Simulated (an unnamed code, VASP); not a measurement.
**One calculation of InP, two programs**

Contents of INCAR:

```
SYSTEM = InP
PREC = Accurate
ENCUT = 520
EDIFF = 1E-6
ISMEAR = 0
SIGMA = 0.02
LREAL = .False.
LASPH = .True.
NELM = 100
ALGO = Normal
ISIF = 2
LWAVE = .False.
LCHARG = .True.
GGA = CA
LELF = .True.
LVHAR = .True.
NBANDS = 16
```

File KPOINTS:

```
regular mesh
0
Gamma
  10 10 10
  0 0 0
```

The input POSCAR:

```
InP
1.0
    0.0000000000      2.9983415538      2.9983415538
    2.9983415538      0.0000000000      2.9983415538
    2.9983415538      2.9983415538      0.0000000000
In P
1 1
Direct
    0.0000000000      0.0000000000      0.0000000000
    0.7500000000      0.7500000000      0.7500000000
```

Input for the unnamed code:

```yaml
crystal:
  lattice:
    - [0.0, 2.9983415538, 2.9983415538]
    - [2.9983415538, 0.0, 2.9983415538]
    - [2.9983415538, 2.9983415538, 0.0]
  atoms:
    - { symbol: In, position: [0.0, 0.0, 0.0] }
    - { symbol: P, position: [0.75, 0.75, 0.75] }
basis:
  ecutwfc: 420
kpoints:
  mp_grid: { grid: [10, 10, 10] }
hamiltonian:
  xc: lda
  pseudopotentials: { kind: paw, paw: { folder: soft_1 } }
scf:
  occupations: { method: gaussian, width: 0.02 }
output:
  forces: true
  stress: true
  eigenvalues: true
```

Alike in both runs: task single point; functional LDA; k mesh 10 × 10 × 10; occupations gaussian, width 0.02 eV; no spin polarisation.

|  | VASP | unnamed code |
| --- | --- | --- |
| version | VASP 6.6.1 | unnamed code |
| potentials or method | VASP PAW LDA potentials, release 64 (In_d, P), cutoff 520 eV | scalar-relativistic, plane waves, PAW |
| valence electrons in the cell | 18 | 18 |

|  | VASP | unnamed code | unnamed code less VASP |
| --- | --- | --- | --- |
| gap on the k mesh at the Fermi level (eV) | 0.14 | 0.11 | -0.031 |
| least direct gap on the mesh (eV) | 0.14 | 0.11 | -0.031 |
| pressure (GPa) | -5.0 | -5.0 | 0.00 |

LDA's correlation is that of Perdew and Zunger in VASP and of Perdew and Wang (1992) in the unnamed code.

Run times:

|  | unnamed code | VASP |
| --- | --- | --- |
| wall time | 0.98 s | not given |
| run on | 4 threads | 1 core |
| processor | Intel Xeon Platinum 8375C (Ice Lake) | Intel Xeon 8259CL |
| launch command | `dft run input.yaml --threads 4 --pin off --max-ram 10240MiB --backend cpu --events-out ev --progress --plain --runs-dir out` | `mpirun -np 1 vasp_std > vasp.out` |

Each time is that of a single run on a shared host, so it is rough. A run may also have computed things that aren't shown. The unnamed code was a development build. These times show the scale of the cost.
